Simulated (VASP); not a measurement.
# B5W2 (F-43m) in VASP: a series of runs, part 2 of 2

VASP 6.6.1.

### 3 Single point, PBE

This run uses another cell than the first one, of 11.56 Å³/atom.

The input, INCAR:

```
SYSTEM = B5W2
PREC = Accurate ; ENCUT = 520
EDIFF = 1E-6 ; ISMEAR = 0
SIGMA = 0.1 ; LREAL = .FALSE.
LASPH = .TRUE. ; NELM = 80
ALGO = Normal ; ISIF = 2
LWAVE = .FALSE. ; LCHARG = .FALSE.
GGA = PE ; NBANDS = 30
```

The input, KPOINTS:

```
Automatic mesh
0
G
  4 4 4
  0 0 0
```

The input, POSCAR:

```
B5W2
1.0
    0.0000000000      3.4330246593      3.4330246593
    3.4330246593      0.0000000000      3.4330246593
    3.4330246593      3.4330246593      0.0000000000
B W
5 2
Direct
    0.5000000000      0.5000000000      0.5000000000
    0.0857445110      0.0857445110      0.0857445110
    0.0857445110      0.0857445110      0.7427664671
    0.0857445110      0.7427664671      0.0857445110
    0.7427664671      0.0857445110      0.0857445110
    0.2500000000      0.2500000000      0.2500000000
    0.7500000000      0.7500000000      0.7500000000
```

Potentials or basis: VASP PAW PBE potentials, release 64 (B, W_sv).

The run is started by

```console
cat potpaw_PBE.64/B/POTCAR potpaw_PBE.64/W_sv/POTCAR > POTCAR
mpirun -np 1 vasp_std > vasp.out
```

OUTCAR:

```text
SYSTEM = B5W2
   PREC = Accurate
   ENCUT = 520
   EDIFF = 1E-6
   ISMEAR = 0
   LREAL = .FALSE.
   LASPH = .TRUE.
   NELM = 80
   ISIF = 2
   GGA = PE

 ion  position               nearest neighbor table
   1  0.500  0.500  0.500-
   2  0.086  0.086  0.086-   3 1.67   4 1.67   5 1.67   6 1.95   7 2.80   7 2.80   7 2.80
   3  0.086  0.086  0.743-   2 1.67   4 1.67   5 1.67   6 1.95   7 2.80   7 2.80   7 2.80
   4  0.086  0.743  0.086-   2 1.67   3 1.67   5 1.67   6 1.95   7 2.80   7 2.80   7 2.80
   5  0.743  0.086  0.086-   2 1.67   3 1.67   4 1.67   6 1.95   7 2.80   7 2.80   7 2.80
   6  0.250  0.250  0.250-   2 1.95   3 1.95   4 1.95   5 1.95   7 3.43   7 3.43   7 3.43   7 3.43
                             7 3.43   7 3.43
   7  0.750  0.750  0.750-   4 2.80   5 2.80   3 2.80   5 2.80   3 2.80   4 2.80   2 2.80   2 2.80
                             2 2.80   3 2.80   4 2.80   5 2.80   6 3.43   6 3.43   6 3.43   6 3.43

  LATTYP: Found a face centered cubic cell.
 ALAT       =     6.8660493186

  Lattice vectors:

 A1 = (   0.0000000000,   3.4330246593,   3.4330246593)
 A2 = (   3.4330246593,   0.0000000000,   3.4330246593)
 A3 = (   3.4330246593,   3.4330246593,   0.0000000000)

Analysis of symmetry for initial positions (statically):
=====================================================================
 Subroutine PRICEL returns:
 Original cell was already a primitive cell.

 Routine SETGRP: Setting up the symmetry group for a
 face centered cubic supercell.

 Subroutine GETGRP returns: Found 24 space group operations
 (whereof 24 operations were pure point group operations)
 out of a pool of 48 trial point group operations.

The static configuration has the point symmetry T_d .

Analysis of symmetry for dynamics (positions and initial velocities):
=====================================================================
 Subroutine PRICEL returns:
 Original cell was already a primitive cell.

 Routine SETGRP: Setting up the symmetry group for a
 face centered cubic supercell.

 Subroutine GETGRP returns: Found 24 space group operations
 (whereof 24 operations were pure point group operations)
 out of a pool of 48 trial point group operations.

The dynamic configuration has the point symmetry T_d .

 Subroutine INISYM returns: Found 24 space group operations
 (whereof 24 operations are pure point group operations),
 and found     1 'primitive' translations

----------------------------------------------------------------------------------------

                                     Primitive cell

  volume of cell :      80.9209

  direct lattice vectors                    reciprocal lattice vectors
     0.000000000  3.433024659  3.433024659    -0.145644162  0.145644162  0.145644162
     3.433024659  0.000000000  3.433024659     0.145644162 -0.145644162  0.145644162
     3.433024659  3.433024659  0.000000000     0.145644162  0.145644162 -0.145644162

  length of vectors
     4.855030033  4.855030033  4.855030033     0.252263089  0.252263089  0.252263089

  position of ions in fractional coordinates (direct lattice)
     0.500000000  0.500000000  0.500000000
     0.085744511  0.085744511  0.085744511
     0.085744511  0.085744511  0.742766467
     0.085744511  0.742766467  0.085744511
[... 42 lines left out ...]
  0.000000  0.000000  0.000000      1.000000
  0.250000  0.000000  0.000000      8.000000
  0.500000  0.000000  0.000000      4.000000
  0.250000  0.250000  0.000000      6.000000
  0.500000  0.250000  0.000000     24.000000
 -0.250000  0.250000  0.000000     12.000000
  0.500000  0.500000  0.000000      3.000000
 -0.250000  0.500000  0.250000      6.000000
   k-points           NKPTS =      8   k-points in BZ     NKDIM =      8   number of bands    NBANDS=     30
   number of dos      NEDOS =    301   number of ions     NIONS =      7
   total plane-waves  NPLWV =  46656
   dimension x,y,z NGX =    36 NGY =   36 NGZ =   36
   dimension x,y,z NGXF=    72 NGYF=   72 NGZF=   72
   ions per type =               5   2
   NGX,Y,Z   is equivalent  to a cutoff of  12.33, 12.33, 12.33 a.u.
   NGXF,Y,Z  is equivalent  to a cutoff of  24.65, 24.65, 24.65 a.u.
 SYSTEM =  B5W2
   PREC   = accura    normal or accurate (medium, high low for compatibility)
   ISTART =      0    job   : 0-new  1-cont  2-samecut
   ICHARG =      2    charge: 1-file 2-atom 10-const
   ISPIN  =      1    spin polarized calculation?
   LNONCOLLINEAR =      F non collinear calculations
   LSORBIT =      F    spin-orbit coupling
   LASPH  =      T    aspherical Exc in radial PAW
   ENCUT  =  520.0 eV  38.22 Ry    6.18 a.u.   9.03  9.03  9.03*2*pi/ulx,y,z
   NELM   =     80;   NELMIN=  2; NELMDL= -5     # of ELM steps
   EDIFF  = 0.1E-05   stopping-criterion for ELM
   LREAL  =      F    real-space projection
   EDIFFG = 0.1E-04   stopping-criterion for IOM
   NSW    =      0    number of steps for IOM
   IBRION =     -1    ionic relax: 0-MD 1-quasi-New 2-CG
   NFREE  =      0    steps in history (QN), initial steepest desc. (CG)
   ISIF   =      2    stress and relaxation
   ISYM   =      2    0-nonsym 1-usesym 2-fastsym
   POTIM  = 0.5000    time-step for ionic-motion
   TEBEG  =    0.0;   TEEND  =   0.0 temperature during run
   PSTRESS=    0.0 pullay stress
   NELECT =      43.0000    total number of electrons
   NUPDOWN=      -1.0000    fix difference up-down
   EMIN   =  10.00;   EMAX   =-10.00  energy-range for DOS
   EFERMI =   0.00;   METHOD = LEGACY
   ISMEAR =     0;   SIGMA  =   0.10  broadening in eV -4-tet -1-fermi 0-gaus
   EFERMI_NEDOS =   21; number of points for ismear=-14 and -15
   IALGO  =     38    algorithm
   IMIX   =      4    mixing-type and parameters
     AMIX     =   0.40;   BMIX     =  1.00
     AMIX_MAG =   1.60;   BMIX_MAG =  1.00
  volume/ion in A,a.u.               =      11.56        78.01
  Fermi-wavevector in a.u.,A,eV,Ry     =   1.326002  2.505780 23.922856  1.758280
  Thomas-Fermi vector in A             =   2.455421
   LORBIT       =      0    0 simple, 1 ext, 2 COOP (PROOUT), +10 PAW based schemes
   GGA     = PE    functional components
   LHFCALC =     F    Hartree Fock is set to
   AEXX    =    0.0000 exact exchange contribution
   IVDW    =     0    specifies the selected vdW correction
   LEPSILON=     F    determine dielectric tensor
   LRPA    =     F    only Hartree local field effects (RPA)
 non-spin polarized calculation
 Gauss-broadening in eV      SIGMA  =   0.10
  energy-cutoff  :      520.00
  volume of cell :       80.92
 maximum number of plane-waves:      2200
   NGX = 17   NGY = 17   NGZ = 17

 number of electron      43.0000001 magnetization

 Free energy of the ion-electron system (eV)
  ---------------------------------------------------
  ext. energy  EPLUGINS =         0.00000000
  ---------------------------------------------------
  free energy    TOTEN  =       -49.46237285 eV

  energy without entropy =      -49.43706045  energy(sigma->0) =      -49.44971665

 E-fermi :   6.9787     XC(G=0): -11.7349

 val. band max:        6.9752460427   @ k =  -0.2500   0.5000   0.2500
 cond. band min:       7.0091964754   @ k =   0.5000   0.2500   0.0000
 fundamental gap:      0.0339504327
 Fermi energy:         6.9786653789

 k-point     1 :       0.0000    0.0000    0.0000
  band No.  band energies     occupation
      1     -68.3267      2.00000
      2     -66.3028      2.00000
      3     -32.3865      2.00000
      4     -32.3865      2.00000
      5     -32.3865      2.00000
      6     -30.7484      2.00000
[... 253 lines left out ...]
     29       9.8751      0.00000
     30      10.2750      0.00000

------------------------ aborting loop because EDIFF is reached ----------------------------------------

  FORCE on cell =-STRESS in cart. coord.  units (eV):
  Direction    XX          YY          ZZ          XY          YZ          ZX
  --------------------------------------------------------------------------------------
  -------------------------------------------------------------------------------------
  Total        0.0934112      0.0934112      0.0934112      0.0000000     -0.0000000      0.0000000
  in kB        1.8494760      1.8494760      1.8494760      0.0000000     -0.0000000      0.0000000
  external PRESSURE =       1.8494760 kB  Pullay stress =       0.0000000 kB

 VOLUME and BASIS-vectors are now :
 -----------------------------------------------------------------------------
  energy-cutoff  :      520.00
  volume of cell :       80.92
      direct lattice vectors                 reciprocal lattice vectors
     0.000000000  3.433024659  3.433024659    -0.145644162  0.145644162  0.145644162
     3.433024659  0.000000000  3.433024659     0.145644162 -0.145644162  0.145644162
     3.433024659  3.433024659  0.000000000     0.145644162  0.145644162 -0.145644162

 POSITION                                       TOTAL-FORCE (eV/Angst)
 -----------------------------------------------------------------------------------
      3.43302      3.43302      3.43302         0.000000      0.000000     -0.000000
      0.58873      0.58873      0.58873        -0.034145     -0.034145     -0.034145
      2.84430      2.84430      0.58873         0.034145      0.034145     -0.034145
      2.84430      0.58873      2.84430         0.034145     -0.034145      0.034145
      0.58873      2.84430      2.84430        -0.034145      0.034145      0.034145
      1.71651      1.71651      1.71651         0.000000      0.000000     -0.000000
      5.14954      5.14954      5.14954         0.000000      0.000000     -0.000000
 -----------------------------------------------------------------------------------
    total drift:                               -0.000000     -0.000000     -0.000000

  FREE ENERGIE OF THE ION-ELECTRON SYSTEM (eV)
  ---------------------------------------------------
  free  energy   TOTEN  =       -49.4623728510 eV

  energy  without entropy=      -49.4370604507  energy(sigma->0) =      -49.44971665
```

It took 15 s on 1 thread of Intel Xeon Platinum 8488C (Sapphire Rapids), shared host; peak memory 0.2 GiB.

What came out:

* Free energy: -49.4624 eV
* Pressure: 0.2 GPa
* Largest force: 0.059 eV/Å
* Band gap on the k mesh: zero (an odd number of electrons rules out a gap without spin polarisation)

Forces in eV/Å, atoms in the order of the input:
```
B    0.000  0.000  0.000
B   -0.034 -0.034 -0.034
B    0.034  0.034 -0.034
B    0.034 -0.034  0.034
B   -0.034  0.034  0.034
W    0.000  0.000  0.000
W    0.000  0.000  0.000
```

Caveat: the k points lie up to 0.40 Å⁻¹ apart, too coarse for converged energies and pressures of a metal; spin-orbit coupling is left out, which moves the levels of the heavy elements; an odd number of electrons without spin polarisation forces a metal; a magnetic or distorted state may lie lower.

### 4 Relaxation of cell and atoms, PBE

The input, INCAR:

```
SYSTEM = B5W2
PREC = Accurate
ENCUT = 600
EDIFF = 1E-7
ISMEAR = 0
SIGMA = 0.1
LREAL = .FALSE.
LASPH = .TRUE.
NELM = 80
ALGO = Normal
ISIF = 3
LWAVE = .FALSE.
LCHARG = .FALSE.
GGA = PE
IBRION = 2
NSW = 90
EDIFFG = -0.04
```

The input, KPOINTS:

```
regular mesh
0
G
  4 4 4
  0 0 0
```

The input, POSCAR:

```
B5W2
1.0
    0.0000000000      3.3855256000      3.3855256000
    3.3855256000      0.0000000000      3.3855256000
    3.3855256000      3.3855256000      0.0000000000
B W
5 2
Direct
    0.5000000000      0.5000000000      0.5000000000
    0.0938353100      0.0938353100      0.0938353100
    0.0938353100      0.0938353100      0.7184940700
    0.0938353100      0.7184940700      0.0938353100
    0.7184940700      0.0938353100      0.0938353100
    0.2500000000      0.2500000000      0.2500000000
    0.7500000000      0.7500000000      0.7500000000
```

The run is started by

```console
cat potpaw_PBE.64/B/POTCAR potpaw_PBE.64/W_sv/POTCAR > POTCAR
mpirun -np 1 vasp_std > vasp.out
```

Run time: 2.5 min. Hardware: 1 thread of Intel Xeon Platinum 8488C (Sapphire Rapids), shared host; peak memory 0.24 GiB.

The run converged. Its results:

- Free energy: -49.4656 eV
- Relaxed volume: 11.57 Å³/atom
- Relaxed cell: a = 4.857 Å, b = 4.857 Å, c = 4.857 Å, α = 60.00°, β = 60.00°, γ = 60.00°
- Space group after relaxing (to 0.1 Å): F-43m (No. 216)
- Pressure after relaxing: 0.0 GPa
- Band gap on the k mesh: zero (an odd number of electrons rules out a gap without spin polarisation)

Final structure:
```yaml
crystal:
  lattice:
    - [0.00000, 3.43433, 3.43433]
    - [3.43433, 0.00000, 3.43433]
    - [3.43433, 3.43433, 0.00000]
  atoms:
    - { symbol: B, position: [0.50000, 0.50000, 0.50000] }
    - { symbol: B, position: [0.08568, 0.08568, 0.08568] }
    - { symbol: B, position: [0.08568, 0.08568, 0.74297] }
    - { symbol: B, position: [0.08568, 0.74297, 0.08568] }
    - { symbol: B, position: [0.74297, 0.08568, 0.08568] }
    - { symbol: W, position: [0.25000, 0.25000, 0.25000] }
    - { symbol: W, position: [0.75000, 0.75000, 0.75000] }
```

Levels at points of the mesh, in eV from the Fermi level:
```csv
k point,band 17,band 18,band 19,band 20,band 21,band 22,band 23,band 24,band 25
"(0.00, 0.00, 0.00)",-2.27,-2.27,-2.21,-0.31,-0.31,-0.31,1.15,1.15,1.15
"(0.50, 0.00, 0.00)",-3.59,-3.03,-3.03,-1.41,-1.41,0.35,1.01,1.01,1.39
"(0.50, 0.50, 0.00)",-3.07,-2.82,-1.75,-1.75,-0.16,0.48,0.51,0.67,1.09
```

Caveat: the k points lie up to 0.40 Å⁻¹ apart in the final cell, too coarse for converged energies and pressures of a metal; spin-orbit coupling is left out, which moves the levels of the heavy elements; an odd number of electrons without spin polarisation forces a metal; a magnetic or distorted state may lie lower.

### 5 Single point, PBE

This run uses another cell than the first one, of 11.60 Å³/atom.

The input, INCAR:

```
SYSTEM = B5W2
ALGO = Normal
EDIFF = 1E-7
ENCUT = 520
GGA = PE
ISIF = 2
ISMEAR = 0
LASPH = .True.
LCHARG = .False.
LREAL = .False.
LWAVE = .False.
NBANDS = 30
NELM = 60
PREC = Accurate
SIGMA = 0.1
```

The input, KPOINTS:

```
k-points
0
Gamma
  10 10 10
  0 0 0
```

The input, POSCAR:

```
B5W2
1.0
    0.0000000000      3.4370809454      3.4370809454
    3.4370809454      0.0000000000      3.4370809454
    3.4370809454      3.4370809454      0.0000000000
B W
5 2
Direct
    0.5000000000      0.5000000000      0.5000000000
    0.9143671489      0.2568985532      0.9143671489
    0.9143671489      0.9143671489      0.9143671489
    0.2568985532      0.9143671489      0.9143671489
    0.9143671489      0.9143671489      0.2568985532
    0.7500000000      0.7500000000      0.7500000000
    0.2500000000      0.2500000000      0.2500000000
```

The run is started by

```console
cat potpaw_PBE.64/B/POTCAR potpaw_PBE.64/W_sv/POTCAR > POTCAR
mpirun -np 1 vasp_std > vasp.out
```

Wall time 72 s (1 thread of Intel Xeon Platinum 8488C (Sapphire Rapids), shared host); peak memory 0.25 GiB.

Results (log left out):

```yaml
Free_energy: -49.4353 eV
Pressure: 0.1 GPa
Band_gap_on_the_k_mesh: zero (an odd number of electrons rules out a gap without spin polarisation)
```

Forces on the atoms (eV/Å):
```
B    0.000  0.000  0.000
B   -0.001  0.001 -0.001
B    0.001  0.001  0.001
B    0.001 -0.001 -0.001
B   -0.001 -0.001  0.001
W    0.000  0.000  0.000
W    0.000  0.000  0.000
```

Levels at points of the mesh, in eV from the Fermi level:
| k point | band 19 | band 20 | band 21 | band 22 | band 23 | band 24 | band 25 | band 26 |
| --- | --- | --- | --- | --- | --- | --- | --- | --- |
| (0.00, 0.00, 0.00) | -2.05 | -0.15 | -0.15 | -0.15 | 1.29 | 1.29 | 1.29 | 1.83 |
| (0.50, 0.00, 0.00) | -2.89 | -1.27 | -1.27 | 0.50 | 1.15 | 1.15 | 1.54 | 2.21 |
| (0.50, 0.50, 0.00) | -1.59 | -1.59 | -0.02 | 0.62 | 0.65 | 0.81 | 1.23 | 1.85 |

Caveat: spin-orbit coupling is left out, which moves the levels of the heavy elements; an odd number of electrons without spin polarisation forces a metal; a magnetic or distorted state may lie lower.

### 6 Relaxation of cell and atoms, PBE

This run uses another cell than the first one, of 11.56 Å³/atom.

The input, INCAR:

```
SYSTEM = B5W2
ALGO = Normal ; EDIFF = 1E-6
EDIFFG = -0.01 ; ENCUT = 600
GGA = PE ; IBRION = 2
ISIF = 3 ; ISMEAR = 0
LASPH = .True. ; LCHARG = .False.
LREAL = .False. ; LWAVE = .False.
NELM = 100 ; NSW = 100
PREC = Accurate ; SIGMA = 0.1
```

KPOINTS is that of step 5.

The input, POSCAR:

```
B5W2
1.0
    0.0000000000      3.4330246593      3.4330246593
    3.4330246593      0.0000000000      3.4330246593
    3.4330246593      3.4330246593      0.0000000000
B W
5 2
Direct
    0.5000000000      0.5000000000      0.5000000000
    0.9142554890      0.2572335329      0.9142554890
    0.9142554890      0.9142554890      0.9142554890
    0.2572335329      0.9142554890      0.9142554890
    0.9142554890      0.9142554890      0.2572335329
    0.7500000000      0.7500000000      0.7500000000
    0.2500000000      0.2500000000      0.2500000000
```

Potentials or basis: VASP PAW PBE potentials, release 64 (B, W_sv).

The run is started by

```console
cat potpaw_PBE.64/B/POTCAR potpaw_PBE.64/W_sv/POTCAR > POTCAR
mpirun -np 1 vasp_std > vasp.out
```

Run time: 4.8 min. Hardware: 1 thread of Intel Xeon Platinum 8488C (Sapphire Rapids), shared host; peak memory 0.29 GiB.

Results (log left out):

* Free energy: -49.4399 eV
* Relaxed volume: 11.61 Å³/atom
* Relaxed cell: a = 4.862 Å, b = 4.862 Å, c = 4.862 Å, α = 60.00°, β = 60.00°, γ = 60.00°
* Space group after relaxing (to 0.1 Å): F-43m (No. 216)
* Energy gained by relaxing: 0.2 meV/atom
* Ionic steps: 5
* Pressure after relaxing: 0.0 GPa
* Band gap on the k mesh: zero (an odd number of electrons rules out a gap without spin polarisation)

The path:
| step | energy change (eV) | largest force (eV/Å) | pressure (GPa) | volume (Å³) |
| --- | --- | --- | --- | --- |
| 1 | 0.0000 | 0.1096 | 0.77 | 80.92 |
| 2 | 0.0017 | 0.2995 | -0.59 | 81.57 |
| 3 | -0.0010 | 0.0453 | 0.24 | 81.16 |
| 4 | -0.0009 | 0.0558 | -0.28 | 81.41 |
| 5 | -0.0011 | 0.0002 | 0.00 | 81.28 |

Final structure:
```
CELL_PARAMETERS angstrom
0.00000 3.43804 3.43804
3.43804 0.00000 3.43804
3.43804 3.43804 0.00000
ATOMIC_POSITIONS crystal
B 0.50000 0.50000 0.50000
B 0.91437 0.25688 0.91437
B 0.91437 0.91437 0.91437
B 0.25688 0.91437 0.91437
B 0.91437 0.91437 0.25688
W 0.75000 0.75000 0.75000
W 0.25000 0.25000 0.25000
```

Levels at points of the mesh, in eV from the Fermi level:
```tsv
k point	band 19	band 20	band 21	band 22	band 23	band 24	band 25
(0.00, 0.00, 0.00)	-2.05	-0.15	-0.15	-0.15	1.29	1.29	1.29
(0.50, 0.00, 0.00)	-2.89	-1.26	-1.26	0.50	1.14	1.14	1.54
(0.50, 0.50, 0.00)	-1.59	-1.59	-0.02	0.62	0.65	0.81	1.23
```

Caveat: spin-orbit coupling is left out, which moves the levels of the heavy elements; an odd number of electrons without spin polarisation forces a metal; a magnetic or distorted state may lie lower.

### 7 Summary

| task | cell | k mesh | cutoff (eV) | gap on the mesh (eV) | pressure (GPa) | relaxed volume (Å³/atom) | largest force (eV/Å) |
| --- | --- | --- | --- | --- | --- | --- | --- |
| single point | a = 4.788 Å, angles 60.0°, 7 atoms, atomic positions A | 4 × 4 × 4 | 520 | none | 13.0 | - | 7.25 |
| single point | a = 4.855 Å, angles 60.0°, 7 atoms, atomic positions B | 4 × 4 × 4 | 520 | none | 0.2 | - | 0.06 |
| relaxation of cell and atoms | relaxed from a = 4.788 Å, angles 60.0°, 7 atoms, atomic positions A | 4 × 4 × 4 | 600 | none | 0.0 | 11.57 | - |
| single point | a = 4.861 Å, angles 60.0°, 7 atoms, atomic positions C | 10 × 10 × 10 | 520 | none | 0.1 | - | - |
| relaxation of cell and atoms | relaxed from a = 4.855 Å, angles 60.0°, 7 atoms, atomic positions B | 10 × 10 × 10 | 600 | none | 0.0 | 11.61 | - |

Alike in all rows: level PBE; potentials or basis VASP PAW PBE potentials, release 64 (B, W_sv); no spin polarisation; smearing gaussian 0.1 eV.

Caveats: some runs use coarse meshes; spin-orbit coupling is left out, which moves the levels of the heavy elements; an odd number of electrons without spin polarisation forces a metal; a magnetic or distorted state may lie lower.

Total energies depend on the potentials used, so only differences within one code and one set of settings carry meaning.

The gap in the log of VASP goes by the Fermi energy; the results here count the filled bands.